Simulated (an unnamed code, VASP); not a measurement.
# One calculation of Cu, two programs

INCAR

```
ALGO = Normal
EDIFF = 1E-7
EDIFFG = -0.01
ENCUT = 600
GGA = PS
GGA_COMPAT = False
IBRION = 2
ISIF = 3
ISMEAR = 0
LASPH = True
LCHARG = False
LREAL = False
LWAVE = False
NELM = 120
NELMIN = 4
NSW = 100
PREC = Accurate
SIGMA = 0.1
```

Contents of KPOINTS:

```
k-points
0
Gamma
  24 24 22
```

POSCAR

```
Cu
1.0
    1.2184636900     -3.9763780104      0.0000000000
    1.2184636900      3.9763780104      0.0000000000
    0.0000000000      0.0000000000      2.4754955235
Cu
2
Direct
    0.1338666500      0.8661333500      0.2500000000
    0.8661333500      0.1338666500      0.7500000000
```

Input for the unnamed code:

```yaml
crystal:
  lattice:
    - [1.21846369, -3.9763780104, 0.0]
    - [1.21846369, 3.9763780104, 0.0]
    - [0.0, 0.0, 2.4754955235]
  atoms:
    - { symbol: Cu, position: [0.13386665, 0.86613335, 0.25] }
    - { symbol: Cu, position: [0.86613335, 0.13386665, 0.75] }
basis:
  ecutwfc: 420
kpoints:
  mp_grid: { grid: [24, 24, 22] }
hamiltonian:
  xc: pbesol
scf:
  occupations: { method: gaussian, width: 0.1 }
output:
  forces: true
  stress: true
  eigenvalues: true
relax:
  adjacent_minimum: "off"
  f_tol: 0.01
  max_steps: 80
  cell: { stress_tol: 0.05 }
```

Alike in both runs: task relaxation of cell and atoms; functional PBEsol; k mesh 24 × 24 × 22; occupations gaussian, width 0.1 eV; no spin polarisation.

```csv
,VASP,unnamed code
version,VASP 6.6.1,unnamed code
potentials or method,"VASP PAW PBE potentials, release 64 (Cu)","scalar-relativistic, plane waves, PAW"
plane-wave cutoff (eV),600,420
valence electrons in the cell,22,38
```

The unnamed code gave:

```
gap on the k mesh at the Fermi level, each at its own relaxed structure (eV)  : none
relaxed volume (Å³/atom)                                                      : 11.87
relaxed length of the cell vector where the two differ most in proportion (Å) : 4.142
```

Which values does VASP return?

gap on the k mesh at the Fermi level, each at its own relaxed structure (eV): none; relaxed volume (Å³/atom): 11.93; relaxed length of the cell vector where the two differ most in proportion (Å): 4.150.

VASP's potentials were made for PBE, not for PBEsol. A gap of «none» marks a metal or a gap that the smearing closes. VASP's potentials hold 22 valence electrons a cell and the unnamed code's 38, so a difference there can come from the potentials and not from the codes.
